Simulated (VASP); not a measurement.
Runs of VASP 6.6.1 on CaO. The structure is that of space group Fm-3m (No. 225), or close to it. The cells are those of the table. 

```csv
task,cell,gap on the mesh (eV),pressure (GPa)
relaxation of cell and atoms,"relaxed to 100 GPa from a = 2.956 Å, angles 60.0°, 2 atoms",2.75,100.0
single point,"a = 3.329 Å, angles 60.0°, 2 atoms",3.42,0.9
relaxation of cell and atoms,"relaxed to 75 GPa from a = 3.011 Å, angles 60.0°, 2 atoms",2.92,75.0
single point,"a = 3.243 Å, angles 60.0°, 2 atoms",(a),(b)
```

Alike in all rows: level LDA; potentials or basis VASP PAW LDA potentials, release 64 (Ca_sv, O); no spin polarisation; k mesh 14 × 14 × 14; cutoff (eV) 600; smearing gaussian 0.02 eV.

Question: Fill in the values left out.

Answer: (a) 3.34; (b) 13.2.

Caveats: the cell is relaxed towards a set pressure, so the run minimises the enthalpy, not the energy (at least some runs); the cell stands under pressure (at least some runs).

A k mesh can miss the band edges.

Wall-clock times with 2 atoms in the input: LDA cell relaxation (2 runs), 25 to 38 s each; LDA single point (2 runs), 31 to 38 s each. They ran on one MPI rank of Intel Xeon 8481C. Launch command: `mpirun -np 1 vasp_std > vasp.out`. This isn't a like-for-like benchmark. The hosts were shared with other jobs.
